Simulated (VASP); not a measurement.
# SnSe2: single point with LDA

Crystal: SnSe2.

```
Sn Se
1.0
     3.82515    0.00000    0.00000
    -1.91257    3.31268    0.00000
     0.00000    0.00000    6.22708
Sn Se
1 2
Direct
  0.00000 0.00000 0.00000
  0.33333 0.66667 0.25308
  0.66667 0.33333 0.74692
```

```json
{"Program": "VASP 6.6.1", "Task": "single point", "Functional": "LDA", "Potentials or basis": "VASP PAW LDA potentials, release 64 (Sn_d, Se)", "Cutoff": "500 eV", "k mesh": "6 × 6 × 2", "Occupations": "gaussian, width 0.01 eV", "Spin": "no spin polarisation", "Dipole correction": "no", "Further INCAR settings": "ALGO = Normal; EDIFF = 1e-06; NBANDS = 20"}
```

The pressure is -1.5 GPa and the largest force is 0.013 eV/Å. The band gap on the k mesh is 0.67 eV (least direct gap 0.93 eV).

Forces on the atoms (eV/Å):
```
Sn   0.000  0.000  0.000
Se   0.000  0.000 -0.013
Se   0.000  0.000  0.013
```

Stress tensor (GPa, compression positive):
```
-1.40  0.00  0.00
 0.00 -1.40  0.00
 0.00  0.00 -1.54
```

Levels at points of the mesh, in eV from the valence-band top:
```tsv
k point	band 9	band 10	band 11	band 12	band 13	band 14	band 15	band 16	band 17	band 18
(0.00, 0.00, 0.00)	-0.53	-0.53	-0.25	-0.25	-0.08	0.86	2.96	4.58	4.58	8.01
(0.50, 0.00, 0.00)	-4.32	-2.88	-2.45	-1.26	-0.22	1.11	3.64	5.26	5.30	6.82
(0.00, 0.00, 0.50)	-2.11	-0.63	-0.63	-0.08	-0.08	2.37	2.85	4.32	4.32	7.84
(0.50, 0.00, 0.50)	-4.77	-2.27	-1.97	-0.81	-0.62	0.67	4.05	4.64	5.77	6.08
```

It took 15 s on 1 thread of Intel Xeon 8481C, with other jobs on the host, peak memory 0.16 GiB.

Caveat: the k points lie up to 0.50 Å⁻¹ apart; semilocal functionals underestimate gaps, and a narrow one can read as zero; spin-orbit coupling is left out, which moves the levels of the heavy elements. A k mesh can miss the band edges.
